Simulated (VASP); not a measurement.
# InAs in VASP: notebook

Runs on InAs. Level: PBE+D3(BJ). Tasks: single point.

All numbers are computed with VASP 6.6.1; they aren't measurements. Logs are shortened: lines on timing, memory, paths and dates and some standing lists are left out, and cuts for length are marked.

### Step 1. The cell of the first run

The cell holds a slab with vacuum, 4 atoms: a = 4.335 Å, b = 4.335 Å, c = 18.839 Å, α = 90.00°, β = 90.00°, γ = 120.00°.

### Step 2. Single point, PBE+D3(BJ)

INCAR

```
  PREC = Accurate
  ENCUT = 400
  EDIFF = 1E-6
  ISMEAR = 0
  SIGMA = 0.05
  LREAL = F
  LASPH = T
  NELM = 120
  ALGO = Normal
  ISIF = 2
  LWAVE = F
  LCHARG = T
  LDIPOL = T
  IDIPOL = 3
  DIPOL = 0.5 0.5 0.390
  GGA = PE
  IVDW = 12
  LELF = T
  LVHAR = T
  LVACPOTAV = T
  NBANDS = 26
  GGA_COMPAT = F
  NELMDL = -8
```

KPOINTS

```
Automatic mesh
0
Gamma
  6 6 1
```

POSCAR

```
InAs
1.0
    4.3353547912      0.0000000000      0.0000000000
   -2.1676773956      3.7545273836      0.0000000000
    0.0000000000      0.0000000000     18.8390652132
In As
2 2
Direct
    0.3333333333      0.6666666667      0.2744049425
    0.1111111111      1.2222222222      0.5403168946
    0.6666666667      0.3333333333      0.2388653550
    0.4444444444      0.8888888889      0.5047773071
```

Potentials or basis: VASP PAW PBE potentials, release 64 (In_d, As).

Command:

```console
cat potpaw_PBE.64/In_d/POTCAR potpaw_PBE.64/As/POTCAR > POTCAR
mpirun -np 1 vasp_std > vasp.out
```

OUTCAR:

```text
PREC = Accurate
   ENCUT = 400
   EDIFF = 1E-6
   ISMEAR = 0
   LREAL = F
   LASPH = T
   NELM = 120
   ISIF = 2
   GGA = PE
   IVDW = 12
   NELMDL = -8
 IVDW          = 12

 ion  position               nearest neighbor table
   1  0.333  0.667  0.274-   3 2.59   3 2.59   3 2.59
   2  0.111  0.222  0.540-   4 2.59   4 2.59   4 2.59
   3  0.667  0.333  0.239-   1 2.59   1 2.59   1 2.59
   4  0.444  0.889  0.505-   2 2.59   2 2.59   2 2.59

  LATTYP: Found a hexagonal cell.
 ALAT       =     4.3353547912
 C/A-ratio  =     4.3454494777

  Lattice vectors:

 A1 = (   4.3353547912,   0.0000000000,   0.0000000000)
 A2 = (  -2.1676773956,   3.7545273836,   0.0000000000)
 A3 = (   0.0000000000,   0.0000000000,  18.8390652132)

Analysis of symmetry for initial positions (statically):
=====================================================================
 Subroutine PRICEL returns:
 Original cell was already a primitive cell.

 Routine SETGRP: Setting up the symmetry group for a
 hexagonal supercell.

 Subroutine GETGRP returns: Found  2 space group operations
 (whereof  2 operations were pure point group operations)
 out of a pool of 24 trial point group operations.

The static configuration has the point symmetry C_1h.

Analysis of symmetry for dynamics (positions and initial velocities):
=====================================================================
 Subroutine PRICEL returns:
 Original cell was already a primitive cell.

 Routine SETGRP: Setting up the symmetry group for a
 hexagonal supercell.

 Subroutine GETGRP returns: Found  2 space group operations
 (whereof  2 operations were pure point group operations)
 out of a pool of 24 trial point group operations.

The dynamic configuration has the point symmetry C_1h.

 Subroutine INISYM returns: Found  2 space group operations
 (whereof  2 operations are pure point group operations),
 and found     1 'primitive' translations

----------------------------------------------------------------------------------------

                                     Primitive cell

  volume of cell :     306.6474

  direct lattice vectors                    reciprocal lattice vectors
     4.335354791  0.000000000  0.000000000     0.230661629  0.133172554  0.000000000
    -2.167677396  3.754527384  0.000000000     0.000000000  0.266345108  0.000000000
     0.000000000  0.000000000 18.839065213     0.000000000  0.000000000  0.053081190

  length of vectors
     4.335354791  4.335354791 18.839065213     0.266345108  0.266345108  0.053081190

  position of ions in fractional coordinates (direct lattice)
     0.333333333  0.666666667  0.274404942
     0.111111111  0.222222222  0.540316895
     0.666666667  0.333333333  0.238865355
     0.444444444  0.888888889  0.504777307

  ion indices of the primitive-cell ions
   primitive index   ion index
                 1           1
                 2           2
                 3           3
                 4           4

----------------------------------------------------------------------------------------

 KPOINTS: Automatic mesh

Automatic generation of k-mesh.
 Grid dimensions read from file:
 generate k-points for:    6    6    1

 Generating k-lattice:

  Cartesian coordinates                     Fractional coordinates (reciprocal lattice)
     0.038443605  0.022195426  0.000000000     0.166666667 -0.000000000  0.000000000
     0.000000000  0.044390851  0.000000000     0.000000000  0.166666667  0.000000000
     0.000000000  0.000000000  0.053081190     0.000000000  0.000000000  1.000000000

  Length of vectors
     0.044390851  0.044390851  0.053081190

  Shift w.r.t. Gamma in fractional coordinates (k-lattice)
     0.000000000  0.000000000  0.000000000

 Subroutine IBZKPT returns following result:
 ===========================================

 Found     13 irreducible k-points:

 Following reciprocal coordinates:
            Coordinates               Weight
  0.000000  0.000000  0.000000      1.000000
  0.166667  0.000000  0.000000      4.000000
  0.000000  0.166667  0.000000      2.000000
  0.333333  0.000000  0.000000      4.000000
  0.000000  0.333333  0.000000      2.000000
  0.500000  0.000000  0.000000      2.000000
  0.000000  0.500000  0.000000      1.000000
  0.166667  0.166667  0.000000      4.000000
 -0.333333  0.166667  0.000000      2.000000
  0.333333  0.166667  0.000000      4.000000
 -0.166667  0.500000  0.000000      4.000000
  0.500000  0.333333  0.000000      4.000000
  0.333333  0.333333  0.000000      2.000000
   k-points           NKPTS =     13   k-points in BZ     NKDIM =     13   number of bands    NBANDS=     26
   number of dos      NEDOS =    301   number of ions     NIONS =      4
   total plane-waves  NPLWV =  98784
   dimension x,y,z NGX =    28 NGY =   28 NGZ =  126
   dimension x,y,z NGXF=    56 NGYF=   56 NGZF=  252
   ions per type =               2   2
   NGX,Y,Z   is equivalent  to a cutoff of  10.74, 10.74, 11.12 a.u.
   NGXF,Y,Z  is equivalent  to a cutoff of  21.47, 21.47, 22.24 a.u.
 SYSTEM =  unknown system
   PREC   = accura    normal or accurate (medium, high low for compatibility)
   ISTART =      0    job   : 0-new  1-cont  2-samecut
   ICHARG =      2    charge: 1-file 2-atom 10-const
   ISPIN  =      1    spin polarized calculation?
   LNONCOLLINEAR =      F non collinear calculations
   LSORBIT =      F    spin-orbit coupling
   LASPH  =      T    aspherical Exc in radial PAW
   ENCUT  =  400.0 eV  29.40 Ry    5.42 a.u.   7.07  7.07 30.72*2*pi/ulx,y,z
   NELM   =    120;   NELMIN=  2; NELMDL= -8     # of ELM steps
   EDIFF  = 0.1E-05   stopping-criterion for ELM
   LREAL  =      F    real-space projection
   EDIFFG = 0.1E-04   stopping-criterion for IOM
   NSW    =      0    number of steps for IOM
   IBRION =     -1    ionic relax: 0-MD 1-quasi-New 2-CG
   NFREE  =      0    steps in history (QN), initial steepest desc. (CG)
   ISIF   =      2    stress and relaxation
   ISYM   =      2    0-nonsym 1-usesym 2-fastsym
   POTIM  = 0.5000    time-step for ionic-motion
   TEBEG  =    0.0;   TEEND  =   0.0 temperature during run
   PSTRESS=    0.0 pullay stress
   NELECT =      36.0000    total number of electrons
   NUPDOWN=      -1.0000    fix difference up-down
   EMIN   =  10.00;   EMAX   =-10.00  energy-range for DOS
   EFERMI =   0.00;   METHOD = LEGACY
   ISMEAR =     0;   SIGMA  =   0.05  broadening in eV -4-tet -1-fermi 0-gaus
   EFERMI_NEDOS =   21; number of points for ismear=-14 and -15
   IALGO  =     38    algorithm
   IMIX   =      4    mixing-type and parameters
     AMIX     =   0.40;   BMIX     =  1.00
     AMIX_MAG =   1.60;   BMIX_MAG =  1.00
  volume/ion in A,a.u.               =      76.66       517.34
  Fermi-wavevector in a.u.,A,eV,Ry     =   0.801609  1.514821  8.742790  0.642577
  Thomas-Fermi vector in A             =   1.909129
   LORBIT       =      0    0 simple, 1 ext, 2 COOP (PROOUT), +10 PAW based schemes
   GGA     = PE    functional components
   LHFCALC =     F    Hartree Fock is set to
   AEXX    =    0.0000 exact exchange contribution
   IVDW    =    12    specifies the selected vdW correction
   LEPSILON=     F    determine dielectric tensor
   LRPA    =     F    only Hartree local field effects (RPA)
 non-spin polarized calculation
 Gauss-broadening in eV      SIGMA  =   0.05
  energy-cutoff  :      400.00
  volume of cell :      306.65
 maximum number of plane-waves:      5613
   NGX = 15   NGY = 15   NGZ = 61

 number of electron      36.0000002 magnetization

 dipolmoment           0.000000      0.000000     -0.159390 electrons x Angstroem

 Free energy of the ion-electron system (eV)
  ---------------------------------------------------
  ext. energy  EPLUGINS =         0.00000000
  ---------------------------------------------------
  free energy    TOTEN  =       -13.84491726 eV

  energy without entropy =      -13.84355338  energy(sigma->0) =      -13.84423532

 E-fermi :  -1.3018     XC(G=0):  -4.2366

 val. band max:       -1.3477706683   @ k =   0.0000   0.0000   0.0000
 cond. band min:      -1.2738316514   @ k =   0.0000   0.0000   0.0000
 fundamental gap:      0.0739390169
 Fermi energy:        -1.3017628828

 k-point     1 :       0.0000    0.0000    0.0000
  band No.  band energies     occupation
      1     -16.2279      2.00000
      2     -16.1142      2.00000
      3     -16.1135      2.00000
      4     -16.0288      2.00000
      5     -16.0273      2.00000
      6     -15.4319      2.00000
[... 18 lines left out ...]
     25       2.9724      0.00000
     26       3.6465      0.00000

 k-point     2 :       0.1667    0.0000    0.0000
  band No.  band energies     occupation
      1     -16.2236      2.00000
      2     -16.1230      2.00000
      3     -16.1093      2.00000
      4     -16.0326      2.00000
      5     -16.0190      2.00000
      6     -15.4283      2.00000
[... 18 lines left out ...]
     25       3.4869      0.00000
     26       3.6321      0.00000

 k-point     3 :       0.0000    0.1667    0.0000
  band No.  band energies     occupation
      1     -16.2239      2.00000
      2     -16.1232      2.00000
      3     -16.1089      2.00000
      4     -16.0315      2.00000
      5     -16.0200      2.00000
      6     -15.4284      2.00000
[... 18 lines left out ...]
     25       3.4680      0.00000
     26       3.6250      0.00000

 k-point     4 :       0.3333    0.0000    0.0000
  band No.  band energies     occupation
      1     -16.2271      2.00000
      2     -16.1302      2.00000
      3     -16.1034      2.00000
      4     -16.0403      2.00000
      5     -15.9979      2.00000
      6     -15.4335      2.00000
[... 18 lines left out ...]
     25       4.3929      0.00000
     26       4.9626      0.00000

 k-point     5 :       0.0000    0.3333    0.0000
  band No.  band energies     occupation
      1     -16.2281      2.00000
      2     -16.1298      2.00000
      3     -16.1033      2.00000
      4     -16.0391      2.00000
      5     -15.9987      2.00000
      6     -15.4339      2.00000
[... 18 lines left out ...]
     25       4.4081      0.00000
     26       4.9211      0.00000

 k-point     6 :       0.5000    0.0000    0.0000
  band No.  band energies     occupation
      1     -16.2347      2.00000
      2     -16.1285      2.00000
      3     -16.1018      2.00000
      4     -16.0437      2.00000
      5     -15.9858      2.00000
      6     -15.4417      2.00000
[... 18 lines left out ...]
     25       4.8724      0.00000
     26       5.2879      0.00000

 k-point     7 :       0.0000    0.5000    0.0000
  band No.  band energies     occupation
      1     -16.2359      2.00000
      2     -16.1278      2.00000
      3     -16.1018      2.00000
      4     -16.0425      2.00000
      5     -15.9865      2.00000
      6     -15.4422      2.00000
[... 18 lines left out ...]
     25       5.0626      0.00000
     26       5.2561      0.00000

 k-point     8 :       0.1667    0.1667    0.0000
  band No.  band energies     occupation
      1     -16.2225      2.00000
      2     -16.1312      2.00000
      3     -16.1051      2.00000
      4     -16.0366      2.00000
      5     -16.0060      2.00000
      6     -15.4281      2.00000
[... 18 lines left out ...]
     25       3.4434      0.00000
     26       4.3682      0.00000

 k-point     9 :      -0.3333    0.1667    0.0000
  band No.  band energies     occupation
      1     -16.2219      2.00000
      2     -16.1310      2.00000
      3     -16.1055      2.00000
      4     -16.0376      2.00000
      5     -16.0054      2.00000
      6     -15.4279      2.00000
[... 18 lines left out ...]
     25       3.4196      0.00000
     26       4.4176      0.00000

 k-point    10 :       0.3333    0.1667    0.0000
  band No.  band energies     occupation
      1     -16.2267      2.00000
      2     -16.1308      2.00000
      3     -16.1046      2.00000
      4     -16.0406      2.00000
      5     -15.9926      2.00000
      6     -15.4336      2.00000
[... 18 lines left out ...]
     25       4.4169      0.00000
     26       4.8657      0.00000

 k-point    11 :      -0.1667    0.5000    0.0000
  band No.  band energies     occupation
      1     -16.2274      2.00000
      2     -16.1304      2.00000
      3     -16.1045      2.00000
      4     -16.0399      2.00000
      5     -15.9930      2.00000
      6     -15.4339      2.00000
[... 18 lines left out ...]
     25       4.4404      0.00000
     26       4.7559      0.00000

 k-point    12 :       0.5000    0.3333    0.0000
  band No.  band energies     occupation
      1     -16.2265      2.00000
      2     -16.1307      2.00000
      3     -16.1047      2.00000
      4     -16.0409      2.00000
      5     -15.9924      2.00000
      6     -15.4335      2.00000
[... 18 lines left out ...]
     25       4.5226      0.00000
     26       4.7474      0.00000

 k-point    13 :       0.3333    0.3333    0.0000
  band No.  band energies     occupation
      1     -16.2224      2.00000
      2     -16.1309      2.00000
      3     -16.1071      2.00000
      4     -16.0387      2.00000
      5     -15.9949      2.00000
      6     -15.4295      2.00000
[... 18 lines left out ...]
     25       4.4018      0.00000
     26       4.7730      0.00000

------------------------ aborting loop because EDIFF is reached ----------------------------------------

 Edisp (eV)   -0.66944

 E8    (eV) :    -0.3166

  FORCE on cell =-STRESS in cart. coord.  units (eV):
  Direction    XX          YY          ZZ          XY          YZ          ZX
  --------------------------------------------------------------------------------------
  -------------------------------------------------------------------------------------
  Total       0.02226     0.02734    -0.69782     0.00000    -0.11429     0.00000
  in kB       0.11631     0.14284    -3.64601     0.00000    -0.59714     0.00000
  external pressure =       -1.13 kB  Pullay stress =        0.00 kB

 VOLUME and BASIS-vectors are now :
 -----------------------------------------------------------------------------
  energy-cutoff  :      400.00
  volume of cell :      306.65
      direct lattice vectors                 reciprocal lattice vectors
     4.335354791  0.000000000  0.000000000     0.230661629  0.133172554  0.000000000
    -2.167677396  3.754527384  0.000000000     0.000000000  0.266345108  0.000000000
     0.000000000  0.000000000 18.839065213     0.000000000  0.000000000  0.053081190

 POSITION                                       TOTAL-FORCE (eV/Angst)
 -----------------------------------------------------------------------------------
     -0.00000      2.50302      5.16953        -0.000000      0.010898      0.159819
      0.00000      0.83434     10.17907         0.000000      0.010882     -0.051907
      2.16768      1.25151      4.50000        -0.000000      0.014808     -0.015401
     -0.00000      3.33736      9.50953        -0.000000     -0.036588     -0.092511
 -----------------------------------------------------------------------------------
    total drift:                                0.000002     -0.000269     -0.001426

  FREE ENERGIE OF THE ION-ELECTRON SYSTEM (eV)
  ---------------------------------------------------
  free  energy   TOTEN  =       -14.5143584500 eV

  energy  without entropy=      -14.5129945669  energy(sigma->0) =      -14.51367651

 vacuum level on the upper side and lower side of the slab         2.357         4.129
```

Run time: 60 s. Hardware: 1 thread of AMD EPYC 9R45 (Zen 5), shared host; peak memory 0.3 GiB.

What came out:

| Item | Value |
| --- | --- |
| Free energy | -14.5144 eV |
| Largest force | 0.160 eV/Å |
| Band gap on the k mesh | 0.07 eV, direct |
| Dispersion energy per atom | -0.167 eV |

Forces on the atoms (eV/Å):
```
In   0.000  0.011  0.160
In   0.000  0.011 -0.052
As   0.000  0.015 -0.015
As   0.000 -0.037 -0.093
```

Caveat: spin-orbit coupling is left out, which moves the levels of the heavy elements.

### Step 3. Single point, PBE+D3(BJ)

INCAR

```
SYSTEM = InAs
PREC = Accurate
ENCUT = 400
EDIFF = 1E-6
ISMEAR = 0
SIGMA = 0.05
LREAL = .FALSE.
LASPH = .TRUE.
NELM = 120
ALGO = Normal
ISIF = 2
LWAVE = .FALSE.
LCHARG = .FALSE.
LDIPOL = .TRUE.
IDIPOL = 3
DIPOL = 0.5 0.5 0.390
GGA = PE
IVDW = 12
NBANDS = 26
GGA_COMPAT = .FALSE.
NELMDL = -8
```

KPOINTS

```
regular mesh
0
G
  6 6 1
  0 0 0
```

POSCAR

```
InAs
1.0
    4.3353547912      0.0000000000      0.0000000000
   -2.1676773956      3.7545273836      0.0000000000
    0.0000000000      0.0000000000     18.8390652132
In As
2 2
Direct
    0.3333333333      0.6666666667      0.2744049425
    0.2222222222      1.1111111111      0.5403168946
    0.6666666667      0.3333333333      0.2388653550
    0.5555555556      0.7777777778      0.5047773071
```

Potentials or basis: VASP PAW PBE potentials, release 64 (In_d, As).

Command:

```console
cat potpaw_PBE.64/In_d/POTCAR potpaw_PBE.64/As/POTCAR > POTCAR
mpirun -np 1 vasp_std > vasp.out
```

It took 57 s on 1 thread of AMD EPYC 9R45 (Zen 5), shared host; peak memory 0.3 GiB.

The run converged. Its results:

```
Free energy                : -14.5167 eV
Largest force              : 0.163 eV/Å
Band gap on the k mesh     : 0.07 eV, direct
Dispersion energy per atom : -0.167 eV
```

Forces in eV/Å, atoms in the order of the input:
```
In   0.010  0.006  0.163
In   0.010  0.006 -0.056
As   0.005  0.003 -0.014
As  -0.026 -0.015 -0.093
```

Levels at points of the mesh, in eV from the valence-band top:
```tsv
k point	band 16	band 17	band 18	band 19	band 20	band 21
(0.00, 0.00, 0.00)	-0.80	0.00	0.00	0.07	0.85	2.35
(0.50, 0.00, 0.00)	-1.35	-1.24	-0.42	0.89	1.68	1.97
(0.00, 0.50, 0.00)	-1.32	-1.23	-0.48	0.86	1.75	1.95
```

Caveat: spin-orbit coupling is left out, which moves the levels of the heavy elements.

### Step 4. Single point, PBE+D3(BJ)

INCAR

```
SYSTEM = InAs
ALGO = Normal
DIPOL = 0.5 0.5 0.390
EDIFF = 1E-6
ENCUT = 400
GGA = PE
GGA_COMPAT = .FALSE.
IDIPOL = 3
ISIF = 2
ISMEAR = -1
IVDW = 12
LASPH = .TRUE.
LCHARG = .TRUE.
LDIPOL = .TRUE.
LELF = .TRUE.
LREAL = .FALSE.
LVACPOTAV = .TRUE.
LVHAR = .TRUE.
LWAVE = .FALSE.
NBANDS = 26
NELM = 120
NELMDL = -8
PREC = Accurate
SIGMA = 0.05
```

KPOINTS

```
k-points
0
G
  6 6 1
  0 0 0
```

POSCAR

```
InAs
1.0
    4.3353547912      0.0000000000      0.0000000000
   -2.1676773956      3.7545273836      0.0000000000
    0.0000000000      0.0000000000     18.8390652132
In As
2 2
Direct
    0.3333333333      0.6666666667      0.2744049425
    0.4444444444      1.2222222222      0.5403168946
    0.6666666667      0.3333333333      0.2388653550
    0.7777777778      0.8888888889      0.5047773071
```

Command:

```console
cat potpaw_PBE.64/In_d/POTCAR potpaw_PBE.64/As/POTCAR > POTCAR
mpirun -np 1 vasp_std > vasp.out
```

It took 58 s on 1 thread of AMD EPYC 9R45 (Zen 5), shared host; peak memory 0.3 GiB.

It converged, with:

```
Free energy                : -14.5059 eV
Largest force              : 0.132 eV/Å
Band gap on the k mesh     : 0.18 eV, direct
Dispersion energy per atom : -0.168 eV
```

Forces on the atoms (eV/Å):
```
In   0.009  0.005  0.131
In   0.009  0.005 -0.051
As  -0.001 -0.001 -0.008
As  -0.017 -0.010 -0.073
```

Levels at points of the mesh, in eV from the valence-band top:
```tsv
k point	band 14	band 15	band 16	band 17	band 18	band 19	band 20	band 21	band 22	band 23
(0.00, 0.00, 0.00)	-2.23	-0.68	-0.68	0.00	0.00	0.18	0.85	2.47	3.76	4.30
(0.50, 0.00, 0.00)	-5.01	-1.92	-1.24	-1.21	-0.42	0.94	1.74	2.06	2.78	5.04
(0.00, 0.50, 0.00)	-5.01	-1.92	-1.24	-1.17	-0.47	0.95	1.77	2.05	2.81	5.03
```

Caveat: spin-orbit coupling is left out, which moves the levels of the heavy elements.
